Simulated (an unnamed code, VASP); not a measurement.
**Two plane-wave programs on FeIBr**

File POSCAR:

```
FeIBr
1.0
    3.7341909416      0.0000000000      0.0000000000
   -1.8670954708      3.2339042180      0.0000000000
    0.0000000000      0.0000000000     30.0400842064
Fe Br I
1 1 1
Direct
    0.0000000000      0.0000000000      0.3006199479
    0.3333333333      0.6666666667      0.3450613275
    0.6666666667      0.3333333333      0.2531178029
```

File INCAR.step1:

```
SYSTEM = FeIBr
PREC = Accurate ; ENCUT = 520
EDIFF = 1E-5 ; ISMEAR = 0
SIGMA = 0.01 ; LREAL = .FALSE.
LASPH = .TRUE. ; NELM = 80
ALGO = Normal ; ISIF = 2
LWAVE = .TRUE. ; LDIPOL = .TRUE.
IDIPOL = 3 ; DIPOL = 0.5 0.5 0.300
GGA = PE ; NBANDS = 18
```

INCAR.step2

```
SYSTEM = FeIBr
PREC = Accurate ; ENCUT = 520
EDIFF = 1E-6 ; ISMEAR = 0
SIGMA = 0.01 ; LREAL = .FALSE.
LASPH = .TRUE. ; NELM = 80
ALGO = Normal ; ISIF = 2
LWAVE = .FALSE. ; LCHARG = .TRUE.
LDIPOL = .TRUE. ; IDIPOL = 3
DIPOL = 0.5 0.5 0.300 ; GGA = PE
LHFCALC = .TRUE. ; HFSCREEN = 0.2079
PRECFOCK = Normal ; LELF = .TRUE.
LVHAR = .TRUE. ; LVACPOTAV = .TRUE.
ISTART = 1 ; NBANDS = 18
```

Contents of KPOINTS:

```
Automatic mesh
0
G
  6 6 1
  0 0 0
```

Input for the unnamed code:

```yaml
crystal:
  lattice:
    - [3.7341909416, 0.0, 0.0]
    - [-1.8670954708, 3.233904218, 0.0]
    - [0.0, 0.0, 30.0400842064]
  atoms:
    - { symbol: Fe, position: [0.0, 0.0, 0.3006199479] }
    - { symbol: Br, position: [0.3333333333, 0.6666666667, 0.3450613275] }
    - { symbol: I, position: [0.6666666667, 0.3333333333, 0.2531178029] }
  periodic: [true, true, false]
kpoints:
  mp_grid: { grid: [6, 6, 1] }
  band_path:
    path:
      - [0.0, 0.0, 0.0]
      - [0.5, 0.0, 0.0]
      - [0.3333333333, 0.3333333333, 0.0]
      - [-0.010417, 0.25, 0.0]
      - [0.255208, 0.255208, 0.0]
    npoints: 1
hamiltonian:
  xc: hse06
scf:
  occupations: { method: fixed }
  n_extra_bands: 4
output:
  forces: true
  stress: true
  eigenvalues: true
```

Alike in both runs: task single point; functional HSE06; k mesh 6 × 6 × 1; no spin polarisation.

```csv
,VASP,unnamed code
version,VASP 6.6.1,unnamed code
potentials or method,"VASP PAW PBE potentials, release 64 (Fe, Br, I)","plane waves, PAW"
plane-wave cutoff (eV),520,420
occupations,"gaussian, width 0.01 eV",fixed
valence electrons in the cell,22,40
```

```csv
,VASP,unnamed code,unnamed code less VASP
gap on the k mesh at the Fermi level (eV),3.76,3.76,+0.004
rms of the force components (eV/Å),0.149,0.144,-0.0056
```

Atom by atom the forces differ by 0.008 eV/Å (rms over components). VASP's potentials hold 22 valence electrons a cell and the unnamed code's 40, so a difference there can come from the potentials and not from the codes. The unnamed code's warnings: stress exchange threshold loose, stress scf threshold loose.

Spin-orbit coupling is off throughout.

How long it took:

- unnamed code: 5.6 min of wall time on 4 threads of an Arm Neoverse N1, started by `dft run input.yaml --threads 4 --pin off --max-ram 5529MiB --backend cpu --events-out ev --progress --plain --runs-dir out`.

Each run was timed once on a shared host, so it is rough. A time includes anything else that the run computed. The unnamed code was a development build. These times show the scale of the cost.
